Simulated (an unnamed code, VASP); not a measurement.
# One calculation of Zn, two programs

The input INCAR:

```
SYSTEM = Zn
ALGO = Fast
EDIFF = 1E-6
EDIFFG = -0.001
ENCUT = 600
GGA = PS
IBRION = 2
ISIF = 3
ISMEAR = -1
LASPH = .TRUE.
LCHARG = .FALSE.
LREAL = .FALSE.
LWAVE = .FALSE.
NELM = 80
NSW = 80
PREC = Accurate
SIGMA = 0.15
```

File KPOINTS:

```
k-points
0
G
  18 18 8
  0 0 0
```

File POSCAR:

```
Zn
1.0
    2.5926808029      0.0000000000      0.0000000000
   -1.2963404015      2.2453274392      0.0000000000
    0.0000000000      0.0000000000      4.8950670019
Zn
2
Direct
    0.3333333333      0.6666666667      0.2500000000
    0.6666666667      0.3333333333      0.7500000000
```

Input for the unnamed code:

```yaml
crystal:
  lattice:
    - [2.5926807947, 0.0, 0.0]
    - [-1.2963403974, 2.2453274321, 0.0]
    - [0.0, 0.0, 4.8950670643]
  atoms:
    - { symbol: Zn, position: [0.3333333333, 0.6666666667, 0.25] }
    - { symbol: Zn, position: [0.6666666667, 0.3333333333, 0.75] }
basis:
  ecutwfc: 420
kpoints:
  mp_grid: { grid: [18, 18, 8] }
hamiltonian:
  xc: pbesol
scf:
  occupations: { method: fermi_dirac, width: 0.15 }
output:
  forces: true
  stress: true
  eigenvalues: true
  write_density: true
  write_potential: true
  elf: true
  volumetric_format: npy
relax:
  adjacent_minimum: "off"
  f_tol: 0.001
  max_steps: 60
  cell: { stress_tol: 0.01 }
```

Alike in both runs: task relaxation of cell and atoms; functional PBEsol; k mesh 18 × 18 × 8; occupations fermi-dirac, width 0.15 eV; no spin polarisation.

|  | VASP | unnamed code |
| --- | --- | --- |
| version | VASP 6.6.1 | unnamed code |
| potentials or method | VASP PAW PBE potentials, release 64 (Zn) | scalar-relativistic, plane waves, PAW |
| plane-wave cutoff (eV) | 600 | 420 |
| valence electrons in the cell | 24 | 24 |

The unnamed code gave:

- gap on the k mesh at the Fermi level, each at its own relaxed structure (eV): none
- relaxed volume (Å³/atom): 14.21
- relaxed length of the cell vector where the two differ most in proportion (Å): 2.603

Question: Estimate VASP's values.

Answer: gap on the k mesh at the Fermi level, each at its own relaxed structure (eV): none; relaxed volume (Å³/atom): 14.27; relaxed length of the cell vector where the two differ most in proportion (Å): 2.608.

VASP's potentials were made for PBE, not for PBEsol. A gap of «none» marks a metal or a gap that the smearing closes.

Time and hardware:

|  | unnamed code | VASP |
| --- | --- | --- |
| wall time | 11 s | not given |
| run on | 2 threads | 1 core |
| processor | Intel Xeon 6975P-C (Granite Rapids) | Intel Xeon 8259CL |
| launch command | `dft run input.yaml --threads 2 --pin off --max-ram 5120MiB --backend cpu --events-out ev --progress --plain --runs-dir out` | `mpirun -np 1 vasp_std > vasp.out` |

Each time is that of a single run on a shared host, so it is rough. The unnamed code's time covers its whole relaxation, of 8 steps. The unnamed code was a development build.
